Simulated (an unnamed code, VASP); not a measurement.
## SnO2: VASP beside the unnamed code

```
Sn O
1.0
     4.80494    0.00000    0.00000
     0.00000    4.80496    0.00000
     0.00000    0.00000    3.39950
Sn O
2 4
Direct
  0.50000 0.50000 0.50000
  0.00000 0.00000 0.00000
  0.30773 0.30775 0.00000
  0.80773 0.19225 0.50000
  0.19227 0.80775 0.50000
  0.69227 0.69225 0.00000
```

Alike in both runs: functional PBE; k mesh 6 × 6 × 10; occupations gaussian, width 0.05 eV; no spin polarisation.

The unnamed code relaxed the structure, and its values are those at the end. VASP's run is a single point on that final structure, the one shown.

```csv
,VASP,unnamed code
version,VASP 6.6.1,unnamed code
potentials or method,"VASP PAW PBE potentials, release 64 (Sn_d, O)","scalar-relativistic, plane waves, PAW"
plane-wave cutoff (eV),520,520
valence electrons in the cell,52,52
```

```tsv
	VASP	unnamed code	unnamed code less VASP
gap on the k mesh at the Fermi level (eV)	0.08	0.10	+0.014
least direct gap on the mesh (eV)	0.08	0.10	+0.014
pressure (GPa)	-7.2	-7.7	-0.51
```

The unnamed code's warnings: stress scf threshold loose.

Cost of the runs:

- unnamed code: 9.5 s of wall time on 2 threads of an AMD EPYC 9R45 (Zen 5), started by `dft run input.yaml --threads 2 --pin off --max-ram 4096MiB --backend cpu --events-out ev --progress --plain --runs-dir out`.

Each run was timed once on a host shared with other jobs, which can slow it. The unnamed code's time covers its whole relaxation, of 3 steps. The unnamed code was a development build. These times show the scale of the cost.
